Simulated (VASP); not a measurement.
# Ti3SiPd in VASP: notebook

Ti3SiPd is run at these levels: PBE; tasks: single point, relaxation of cell and atoms.

Everything below comes from runs of VASP 6.6.1. Logs are shortened: lines on timing, memory, paths and dates and some standing lists are left out, and cuts for length are marked.

## (1) The cell of the first run

Symmetry: Pm-3m, No. 221, cubic system. The conventional cell has a = 4.702 Å, b = 4.702 Å, c = 4.702 Å, α = 90.00°, β = 90.00°, γ = 90.00°. Within 3.1 Å of Ti (site symmetry 4/mmm) lie 2 Pd at 2.35 Å. Within 4.4 Å of Si (site symmetry m-3m) lie 12 Ti at 3.32 Å and 8 Pd at 4.07 Å. Pd (site symmetry m-3m) has 6 Ti at 2.35 Å within 3.1 Å.

The cell was generated, and may not be a known phase.

## (2) Single point, PBE

The input, INCAR:

```
SYSTEM = Ti3SiPd
ALGO     = Normal         ! electronic algorithm
EDIFF    = 1E-6           ! SCF threshold, eV
ENCUT    = 500            ! plane-wave cutoff, eV
GGA      = PE             ! functional
GGA_COMPAT= .False.      
ISIF     = 2              ! what is computed and relaxed
ISMEAR   = 0              ! smearing method
LASPH    = .True.         ! aspherical terms in the spheres
LCHARG   = .False.        ! write CHGCAR
LREAL    = .False.        ! projectors in reciprocal space
LWAVE    = .False.        ! write WAVECAR
NBANDS   = 33             ! bands
NELM     = 120            ! most SCF steps
PREC     = Accurate       ! precision mode
SIGMA    = 0.2            ! smearing width, eV
```

The input, KPOINTS:

```
k-points
0
Gamma
  4 4 4
  0 0 0
```

The input, POSCAR:

```
Ti3SiPd
1.0
    4.7021687535      0.0000000000      0.0000000000
    0.0000000000      4.7021687535      0.0000000000
    0.0000000000      0.0000000000      4.7021687535
Ti Si Pd
3 1 1
Direct
    0.5000000000      0.0000000000      0.0000000000
    0.0000000000      0.0000000000      0.5000000000
    0.0000000000      0.5000000000      0.0000000000
    0.5000000000      0.5000000000      0.5000000000
    0.0000000000      0.0000000000      0.0000000000
```

Potentials or basis: VASP PAW PBE potentials, release 64 (Ti_sv, Si, Pd).

On the command line:

```bash
cat potpaw_PBE.64/Ti_sv/POTCAR potpaw_PBE.64/Si/POTCAR potpaw_PBE.64/Pd/POTCAR > POTCAR
mpirun -np 1 vasp_std > vasp.out
```

OUTCAR:

```text
SYSTEM = Ti3SiPd
   EDIFF = 1E-6
   ENCUT = 500
   GGA = PE
   ISIF = 2
   ISMEAR = 0
   LASPH = .True.
   LREAL = .False.
   NELM = 120
   PREC = Accurate

 ion  position               nearest neighbor table
   1  0.500  0.000  0.000-   5 2.35   5 2.35
   2  0.000  0.000  0.500-   5 2.35   5 2.35
   3  0.000  0.500  0.000-   5 2.35   5 2.35
   4  0.500  0.500  0.500-
   5  0.000  0.000  0.000-   1 2.35   2 2.35   3 2.35   2 2.35   3 2.35   1 2.35

  LATTYP: Found a simple cubic cell.
 ALAT       =     4.7021687535

  Lattice vectors:

 A1 = (   4.7021687535,   0.0000000000,   0.0000000000)
 A2 = (   0.0000000000,   4.7021687535,   0.0000000000)
 A3 = (   0.0000000000,   0.0000000000,   4.7021687535)

Analysis of symmetry for initial positions (statically):
=====================================================================
 Subroutine PRICEL returns:
 Original cell was already a primitive cell.

 Routine SETGRP: Setting up the symmetry group for a
 simple cubic supercell.

 Subroutine GETGRP returns: Found 48 space group operations
 (whereof 48 operations were pure point group operations)
 out of a pool of 48 trial point group operations.

The static configuration has the point symmetry O_h .

Analysis of symmetry for dynamics (positions and initial velocities):
=====================================================================
 Subroutine PRICEL returns:
 Original cell was already a primitive cell.

 Routine SETGRP: Setting up the symmetry group for a
 simple cubic supercell.

 Subroutine GETGRP returns: Found 48 space group operations
 (whereof 48 operations were pure point group operations)
 out of a pool of 48 trial point group operations.

The dynamic configuration has the point symmetry O_h .

 Subroutine INISYM returns: Found 48 space group operations
 (whereof 48 operations are pure point group operations),
 and found     1 'primitive' translations

----------------------------------------------------------------------------------------

                                     Primitive cell

  volume of cell :     103.9668

  direct lattice vectors                    reciprocal lattice vectors
     4.702168753  0.000000000  0.000000000     0.212667825  0.000000000  0.000000000
     0.000000000  4.702168753  0.000000000     0.000000000  0.212667825  0.000000000
     0.000000000  0.000000000  4.702168753     0.000000000  0.000000000  0.212667825

  length of vectors
     4.702168753  4.702168753  4.702168753     0.212667825  0.212667825  0.212667825

  position of ions in fractional coordinates (direct lattice)
     0.500000000  0.000000000  0.000000000
     0.000000000  0.000000000  0.500000000
     0.000000000  0.500000000  0.000000000
     0.500000000  0.500000000  0.500000000
     0.000000000  0.000000000  0.000000000

  ion indices of the primitive-cell ions
   primitive index   ion index
                 1           1
                 2           2
                 3           3
                 4           4
                 5           5

----------------------------------------------------------------------------------------

 KPOINTS: k-points

Automatic generation of k-mesh.
 Grid dimensions read from file:
 generate k-points for:    4    4    4

 Generating k-lattice:

  Cartesian coordinates                     Fractional coordinates (reciprocal lattice)
     0.053166956  0.000000000  0.000000000     0.250000000  0.000000000  0.000000000
     0.000000000  0.053166956  0.000000000     0.000000000  0.250000000  0.000000000
     0.000000000  0.000000000  0.053166956     0.000000000  0.000000000  0.250000000

  Length of vectors
     0.053166956  0.053166956  0.053166956

  Shift w.r.t. Gamma in fractional coordinates (k-lattice)
     0.000000000  0.000000000  0.000000000

 Subroutine IBZKPT returns following result:
 ===========================================

 Found     10 irreducible k-points:

 Following reciprocal coordinates:
            Coordinates               Weight
  0.000000  0.000000  0.000000      1.000000
  0.250000  0.000000  0.000000      6.000000
  0.500000  0.000000  0.000000      3.000000
  0.250000  0.250000  0.000000     12.000000
  0.500000  0.250000  0.000000     12.000000
  0.500000  0.500000  0.000000      3.000000
  0.250000  0.250000  0.250000      8.000000
  0.500000  0.250000  0.250000     12.000000
  0.500000  0.500000  0.250000      6.000000
  0.500000  0.500000  0.500000      1.000000
   k-points           NKPTS =     10   k-points in BZ     NKDIM =     10   number of bands    NBANDS=     33
   number of dos      NEDOS =    301   number of ions     NIONS =      5
   total plane-waves  NPLWV =  46656
   dimension x,y,z NGX =    36 NGY =   36 NGZ =   36
   dimension x,y,z NGXF=    72 NGYF=   72 NGZF=   72
   ions per type =               3   1   1
   NGX,Y,Z   is equivalent  to a cutoff of  12.73, 12.73, 12.73 a.u.
   NGXF,Y,Z  is equivalent  to a cutoff of  25.46, 25.46, 25.46 a.u.
 SYSTEM =  Ti3SiPd
   PREC   = accura    normal or accurate (medium, high low for compatibility)
   ISTART =      0    job   : 0-new  1-cont  2-samecut
   ICHARG =      2    charge: 1-file 2-atom 10-const
   ISPIN  =      1    spin polarized calculation?
   LNONCOLLINEAR =      F non collinear calculations
   LSORBIT =      F    spin-orbit coupling
   LASPH  =      T    aspherical Exc in radial PAW
   ENCUT  =  500.0 eV  36.75 Ry    6.06 a.u.   8.57  8.57  8.57*2*pi/ulx,y,z
   NELM   =    120;   NELMIN=  2; NELMDL= -5     # of ELM steps
   EDIFF  = 0.1E-05   stopping-criterion for ELM
   LREAL  =      F    real-space projection
   EDIFFG = 0.1E-04   stopping-criterion for IOM
   NSW    =      0    number of steps for IOM
   IBRION =     -1    ionic relax: 0-MD 1-quasi-New 2-CG
   NFREE  =      0    steps in history (QN), initial steepest desc. (CG)
   ISIF   =      2    stress and relaxation
   ISYM   =      2    0-nonsym 1-usesym 2-fastsym
   POTIM  = 0.5000    time-step for ionic-motion
   TEBEG  =    0.0;   TEEND  =   0.0 temperature during run
   PSTRESS=    0.0 pullay stress
   NELECT =      50.0000    total number of electrons
   NUPDOWN=      -1.0000    fix difference up-down
   EMIN   =  10.00;   EMAX   =-10.00  energy-range for DOS
   EFERMI =   0.00;   METHOD = LEGACY
   ISMEAR =     0;   SIGMA  =   0.20  broadening in eV -4-tet -1-fermi 0-gaus
   EFERMI_NEDOS =   21; number of points for ismear=-14 and -15
   IALGO  =     38    algorithm
   IMIX   =      4    mixing-type and parameters
     AMIX     =   0.40;   BMIX     =  1.00
     AMIX_MAG =   1.60;   BMIX_MAG =  1.00
  volume/ion in A,a.u.               =      20.79       140.32
  Fermi-wavevector in a.u.,A,eV,Ry     =   1.282626  2.423811 22.383336  1.645129
  Thomas-Fermi vector in A             =   2.414926
   LORBIT       =      0    0 simple, 1 ext, 2 COOP (PROOUT), +10 PAW based schemes
   GGA     = PE    functional components
   LHFCALC =     F    Hartree Fock is set to
   AEXX    =    0.0000 exact exchange contribution
   IVDW    =     0    specifies the selected vdW correction
   LEPSILON=     F    determine dielectric tensor
   LRPA    =     F    only Hartree local field effects (RPA)
 non-spin polarized calculation
 Gauss-broadening in eV      SIGMA  =   0.20
  energy-cutoff  :      500.00
  volume of cell :      103.97
 maximum number of plane-waves:      2666
 NGX is ok and might be reduce to    36
   NGX = 17   NGY = 17   NGZ = 17

 number of electron      49.9999991 magnetization

 Free energy of the ion-electron system (eV)
  ---------------------------------------------------
  ext. energy  EPLUGINS =         0.00000000
  ---------------------------------------------------
  free energy    TOTEN  =       -31.41271530 eV

  energy without entropy =      -31.31994699  energy(sigma->0) =      -31.36633114

 E-fermi :   6.5886     XC(G=0): -10.4434

 val. band max:        6.4678597314   @ k =   0.2500   0.0000   0.0000
 cond. band min:       6.6598320705   @ k =   0.5000   0.5000   0.5000
 fundamental gap:      0.1919723391
 Fermi energy:         6.5885719157

 k-point     1 :       0.0000    0.0000    0.0000
  band No.  band energies     occupation
      1     -50.9560      2.00000
      2     -50.9357      2.00000
      3     -50.9357      2.00000
      4     -27.2432      2.00000
      5     -27.2432      2.00000
      6     -27.2432      2.00000
[... 25 lines left out ...]
     32       8.4246      0.00000
     33       8.4917      0.00000

 k-point     2 :       0.2500    0.0000    0.0000
  band No.  band energies     occupation
      1     -50.9527      2.00000
      2     -50.9363      2.00000
      3     -50.9358      2.00000
      4     -27.2400      2.00000
      5     -27.2346      2.00000
      6     -27.2346      2.00000
[... 25 lines left out ...]
     32       8.1324      0.00000
     33       8.4202      0.00000

 k-point     3 :       0.5000    0.0000    0.0000
  band No.  band energies     occupation
      1     -50.9492      2.00000
      2     -50.9370      2.00000
      3     -50.9358      2.00000
      4     -27.2292      2.00000
      5     -27.2223      2.00000
      6     -27.2223      2.00000
[... 25 lines left out ...]
     32       8.0504      0.00000
     33       8.0504      0.00000

 k-point     4 :       0.2500    0.2500    0.0000
  band No.  band energies     occupation
      1     -50.9496      2.00000
      2     -50.9364      2.00000
      3     -50.9361      2.00000
      4     -27.2509      2.00000
      5     -27.2256      2.00000
      6     -27.2201      2.00000
[... 169 lines left out ...]
     32       7.8399      0.00000
     33       7.9973      0.00000

 k-point     9 :       0.5000    0.5000    0.2500
  band No.  band energies     occupation
      1     -50.9397      2.00000
      2     -50.9370      2.00000
      3     -50.9370      2.00000
      4     -27.2913      2.00000
      5     -27.2461      2.00000
      6     -27.2304      2.00000
[... 25 lines left out ...]
     32       7.6689      0.00000
     33       7.8171      0.00000

 k-point    10 :       0.5000    0.5000    0.5000
  band No.  band energies     occupation
      1     -50.9369      2.00000
      2     -50.9369      2.00000
      3     -50.9369      2.00000
      4     -27.3136      2.00000
      5     -27.2460      2.00000
      6     -27.2460      2.00000
[... 25 lines left out ...]
     32       7.5048      0.00000
     33       7.7527      0.00000

------------------------ aborting loop because EDIFF is reached ----------------------------------------

  FORCE on cell =-STRESS in cart. coord.  units (eV):
  Direction    XX          YY          ZZ          XY          YZ          ZX
  --------------------------------------------------------------------------------------
  -------------------------------------------------------------------------------------
  Total        0.1452149      0.1452149      0.1452149     -0.0000000     -0.0000000      0.0000000
  in kB        2.2378309      2.2378309      2.2378309     -0.0000000     -0.0000000      0.0000000
  external PRESSURE =       2.2378309 kB  Pullay stress =       0.0000000 kB

 VOLUME and BASIS-vectors are now :
 -----------------------------------------------------------------------------
  energy-cutoff  :      500.00
  volume of cell :      103.97
      direct lattice vectors                 reciprocal lattice vectors
     4.702168753  0.000000000  0.000000000     0.212667825  0.000000000  0.000000000
     0.000000000  4.702168753  0.000000000     0.000000000  0.212667825  0.000000000
     0.000000000  0.000000000  4.702168753     0.000000000  0.000000000  0.212667825

 POSITION                                       TOTAL-FORCE (eV/Angst)
 -----------------------------------------------------------------------------------
      2.35108      0.00000      0.00000         0.000000      0.000000      0.000000
      0.00000      0.00000      2.35108         0.000000      0.000000      0.000000
      0.00000      2.35108      0.00000         0.000000      0.000000      0.000000
      2.35108      2.35108      2.35108         0.000000      0.000000      0.000000
      0.00000      0.00000      0.00000         0.000000      0.000000      0.000000
 -----------------------------------------------------------------------------------
    total drift:                                0.000000      0.000000     -0.000000

  FREE ENERGIE OF THE ION-ELECTRON SYSTEM (eV)
  ---------------------------------------------------
  free  energy   TOTEN  =       -31.4127152952 eV

  energy  without entropy=      -31.3199469904  energy(sigma->0) =      -31.36633114
```

It took 47 s on 1 thread of Intel Xeon (Emerald Rapids), shared host; peak memory 0.21 GiB.

Results:

| Property | Result |
| --- | --- |
| Free energy | -31.4127 eV |
| Pressure | 0.2 GPa |
| Band gap on the k mesh | zero (bands 25 and 26 overlap by 0.80 eV) |

Levels at points of the mesh, in eV from the Fermi level:
```
           k point  band 23  band 24  band 25  band 26  band 27  band 28
(0.00, 0.00, 0.00)    -0.82    -0.82     0.49     0.49     0.49     0.95
(0.50, 0.00, 0.00)    -0.51    -0.51    -0.33    -0.30     0.48     0.59
(0.50, 0.50, 0.00)    -1.01    -0.68    -0.68     0.42     0.42     0.86
(0.50, 0.50, 0.50)    -1.40    -1.40    -1.40     0.07     0.07     0.07
```

## (3) Relaxation of cell and atoms, PBE

This run uses another cell than the first one, of 15.19 Å³/atom.

The input, INCAR:

```
PREC = Accurate
ENCUT = 500
EDIFF = 1E-7
ISMEAR = 0
SIGMA = 0.2
LREAL = F
LASPH = T
NELM = 120
ALGO = Normal
ISIF = 3
LWAVE = F
LCHARG = F
GGA = PE
IBRION = 2
NSW = 36
EDIFFG = -0.08
GGA_COMPAT = F
NELMIN = 4
```

The input, KPOINTS:

```
regular mesh
0
Gamma
  4 4 4
```

POSCAR: that of step 2 with these lines changed.

```diff
@@ -2,5 +2,5 @@
 1.0
-    4.7021687535      0.0000000000      0.0000000000
-    0.0000000000      4.7021687535      0.0000000000
-    0.0000000000      0.0000000000      4.7021687535
+    4.2344403500      0.0000000000      0.0000000000
+    0.0000000000      4.2344403500      0.0000000000
+    0.0000000000      0.0000000000      4.2344403500
 Ti Si Pd
```

Potentials or basis: VASP PAW PBE potentials, release 64 (Ti_sv, Si, Pd).

On the command line:

```bash
cat potpaw_PBE.64/Ti_sv/POTCAR potpaw_PBE.64/Si/POTCAR potpaw_PBE.64/Pd/POTCAR > POTCAR
mpirun -np 1 vasp_std > vasp.out
```

Run time: 2.4 min. Hardware: 1 thread of Intel Xeon 8481C, shared host; peak memory 0.19 GiB.

Results (log left out):

```yaml
Free_energy: -31.3745 eV
Relaxed_volume: 20.90 Å³/atom
Relaxed_cell: a = 4.710 Å, b = 4.710 Å, c = 4.710 Å, α = 90.00°, β = 90.00°, γ = 90.00°
Space_group_after_relaxing_to_0.1_Å: Pm-3m (No. 221)
Energy_gained_by_relaxing: 757.3 meV/atom
Ionic_steps: 4
Pressure_after_relaxing: -0.5 GPa
Band_gap_on_the_k_mesh: zero (bands 25 and 26 overlap by 0.79 eV)
```

The path:
| step | energy change (eV) | largest force (eV/Å) | pressure (GPa) | volume (Å³) |
| --- | --- | --- | --- | --- |
| 1 | 0.0000 | 0.0000 | 56.40 | 75.93 |
| 2 | -0.5802 | 0.0000 | -15.26 | 151.12 |
| 3 | -3.7770 | 0.0000 | -1.71 | 105.84 |
| 4 | -3.7864 | 0.0000 | -0.54 | 104.50 |

Final structure:
```yaml
crystal:
  lattice:
    - [4.71015, 0.00000, 0.00000]
    - [0.00000, 4.71015, 0.00000]
    - [0.00000, 0.00000, 4.71015]
  atoms:
    - { symbol: Ti, position: [0.50000, 0.00000, 0.00000] }
    - { symbol: Ti, position: [0.00000, 0.00000, 0.50000] }
    - { symbol: Ti, position: [0.00000, 0.50000, 0.00000] }
    - { symbol: Si, position: [0.50000, 0.50000, 0.50000] }
    - { symbol: Pd, position: [0.00000, 0.00000, 0.00000] }
```

Levels at points of the mesh, in eV from the Fermi level:
```tsv
k point	band 22	band 23	band 24	band 25	band 26	band 27	band 28	band 29
(0.00, 0.00, 0.00)	-0.82	-0.82	-0.82	0.49	0.49	0.49	0.93	1.33
(0.50, 0.00, 0.00)	-0.87	-0.51	-0.51	-0.33	-0.30	0.48	0.58	0.94
(0.50, 0.50, 0.00)	-1.51	-1.00	-0.67	-0.67	0.42	0.42	0.85	0.91
(0.50, 0.50, 0.50)	-1.68	-1.39	-1.39	-1.39	0.07	0.07	0.07	0.44
```

Caveat: the k points lie up to 0.33 Å⁻¹ apart in the final cell, too coarse for converged energies and pressures of a metal; the volume moved by over 15 % at a fixed basis, so the end points are rough.

## (4) Single point, PBE

This run uses another cell than the first one, of 19.08 Å³/atom.

The input, INCAR:

```
SYSTEM = Ti3SiPd
PREC = Accurate ; ENCUT = 500
EDIFF = 1E-6 ; ISMEAR = 0
SIGMA = 0.2 ; LREAL = .FALSE.
LASPH = .TRUE. ; NELM = 120
ALGO = Normal ; ISIF = 2
LWAVE = .FALSE. ; LCHARG = .FALSE.
GGA = PE ; NBANDS = 33
GGA_COMPAT = .FALSE.
```

The input, KPOINTS:

```
Automatic mesh
0
G
  4 4 4
  0 0 0
```

The input, POSCAR:

```
Ti3SiPd
1.0
    3.2323062716     -3.2291426747      0.0000000000
    3.2323062716      3.2291426747      0.0000000000
    0.0000000000      0.0000000000      4.5689919874
Ti Si Pd
3 1 1
Direct
    0.0000000000      0.0000000000      0.5000000000
    0.5000000000      0.0000000000      0.0000000000
    0.0000000000      0.5000000000      0.0000000000
    0.0000000000      0.0000000000      0.0000000000
    0.5000000000      0.5000000000      0.5000000000
```

On the command line:

```bash
cat potpaw_PBE.64/Ti_sv/POTCAR potpaw_PBE.64/Si/POTCAR potpaw_PBE.64/Pd/POTCAR > POTCAR
mpirun -np 1 vasp_std > vasp.out
```

Wall time 69 s (1 thread of Intel Xeon 8481C, shared host); peak memory 0.24 GiB.

Results (log left out):

- Free energy: -32.8852 eV
- Pressure: 0.5 GPa
- Band gap on the k mesh: zero (bands 25 and 26 overlap by 0.81 eV)

Levels at points of the mesh, in eV from the Fermi level:
| k point | band 23 | band 24 | band 25 | band 26 | band 27 | band 28 |
| --- | --- | --- | --- | --- | --- | --- |
| (0.00, 0.00, 0.00) | -0.66 | -0.66 | -0.66 | 0.42 | 0.42 | 1.16 |
| (0.50, 0.00, 0.00) | -0.92 | -0.92 | -0.58 | -0.58 | 0.88 | 1.00 |
| (0.50, 0.50, 0.00) | -0.46 | -0.45 | -0.04 | 0.40 | 0.40 | 0.70 |
| (0.00, 0.00, 0.50) | -0.92 | -0.92 | -0.58 | -0.58 | 0.88 | 1.00 |
| (0.50, 0.00, 0.50) | -0.45 | -0.45 | -0.04 | 0.40 | 0.40 | 0.71 |
| (0.50, 0.50, 0.50) | 0.23 | 0.23 | 0.24 | 0.61 | 0.61 | 0.61 |

## (5) The runs side by side

| task | cell | gap on the mesh (eV) | pressure (GPa) |
| --- | --- | --- | --- |
| single point | a = 4.702 Å, 5 atoms, atomic positions A | none | 0.2 |
| relaxation of cell and atoms | relaxed from a = 4.234 Å, 5 atoms, atomic positions A | none | -0.5 |
| single point | a = 4.569 Å, angles 90.0, 90.0, 89.9°, 5 atoms, atomic positions B | none | 0.5 |

Alike in all rows: level PBE; potentials or basis VASP PAW PBE potentials, release 64 (Ti_sv, Si, Pd); no spin polarisation; k mesh 4 × 4 × 4; cutoff (eV) 500; smearing gaussian 0.2 eV.

Caveats: some runs use coarse meshes; the volume moved by over 15 % at a fixed basis, so the end points are rough (at least some runs).

Total energies depend on the potentials used, so only differences within one code and one set of settings carry meaning.

The gap in the log of VASP goes by the Fermi energy; the results here count the filled bands.